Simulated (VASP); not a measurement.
Input of a VASP 6.6.1 run:

Contents of INCAR:

```
PREC = Accurate ; ENCUT = 600
EDIFF = 1E-6 ; ISMEAR = 0
SIGMA = 0.2 ; LREAL = False
LASPH = True ; NELM = 120
ALGO = Normal ; ISIF = 2
LWAVE = False ; LCHARG = False
GGA = PE ; NBANDS = 28
GGA_COMPAT = False
```

The input KPOINTS:

```
Automatic mesh
0
Gamma
  4 4 4
```

File POSCAR:

```
BiO4
1.0
    4.1683714763      0.0000000000      0.0000000000
    0.0000000000      4.1683714763      0.0000000000
    0.0000000000      0.0000000000      4.1683714763
Bi O
1 4
Direct
    0.0000000000      0.0000000000      0.0000000000
    0.2828807599      0.2828807599      0.2828807599
    0.7171192401      0.7171192401      0.2828807599
    0.2828807599      0.7171192401      0.7171192401
    0.7171192401      0.2828807599      0.7171192401
```

Potentials or basis: VASP PAW PBE potentials, release 64 (Bi_d, O).

The run is started by

```bash
$ cat potpaw_PBE.64/Bi_d/POTCAR potpaw_PBE.64/O/POTCAR > POTCAR
$ mpirun -np 1 vasp_std > vasp.out
```

(1) What does it give for the largest force?

(2) What does it give for the pressure?

Results:

(1) 0.143 eV/Å.

(2) -0.4 GPa.

Caveat: the k points lie up to 0.38 Å⁻¹ apart, too coarse for converged energies and pressures of a metal; an odd number of electrons without spin polarisation forces a metal; a magnetic or distorted state may lie lower.

Cost: the PBE single point behind this (5 atoms in its input) took 23 s of wall time on one MPI rank of Intel Xeon 8481C. The host was shared with other jobs.
